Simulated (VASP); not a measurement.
Here is a VASP 6.6.1 calculation.

Contents of INCAR:

```
SYSTEM = ZnS
  ALGO = Normal
  EDIFF = 1E-7
  EDIFFG = -0.03
  ENCUT = 500
  GGA_COMPAT = .False.
  IBRION = 2
  ISIF = 3
  ISMEAR = 0
  LASPH = .True.
  LCHARG = .False.
  LREAL = .False.
  LWAVE = .False.
  NELM = 120
  NELMIN = 4
  NSW = 80
  PREC = Accurate
  SIGMA = 0.01
```

Contents of KPOINTS:

```
k-points
0
Gamma
  4 4 2
  0 0 0
```

POSCAR

```
ZnS
1.0
    3.8110000000      0.0000000000      0.0000000000
   -1.9055000000      3.3004228138      0.0000000000
    0.0000000000      0.0000000000      6.2340000000
Zn S
2 2
Direct
    0.3333333333      0.6666666667      0.0000000000
    0.6666666667      0.3333333333      0.5000000000
    0.3333333333      0.6666666667      0.3850000000
    0.6666666667      0.3333333333      0.8850000000
```

Potentials or basis: VASP PAW LDA potentials, release 64 (Zn, S).

Command:

```sh
$ cat potpaw_LDA.64/Zn/POTCAR potpaw_LDA.64/S/POTCAR > POTCAR
$ mpirun -np 1 vasp_std > vasp.out
```

(1) Estimate the band gap on the k mesh.

(2) What does it give for the relaxed volume?

(3) What does it give for the space group after relaxing (to 0.1 Å)?

(4) What does it give for the relaxed cell?

## Answers

(1) 2.21 eV.

(2) 18.64 Å³/atom.

(3) P6_3mc (No. 186).

(4) a = 3.745 Å, b = 3.745 Å, c = 6.138 Å, α = 90.00°, β = 90.00°, γ = 120.00°.

Caveat: the k points lie up to 0.51 Å⁻¹ apart in the final cell.

Cost: the LDA cell relaxation behind this (4 atoms in its input) took 66 s on one MPI rank of Intel Xeon 8481C. The host was shared with other jobs, which can slow a run.
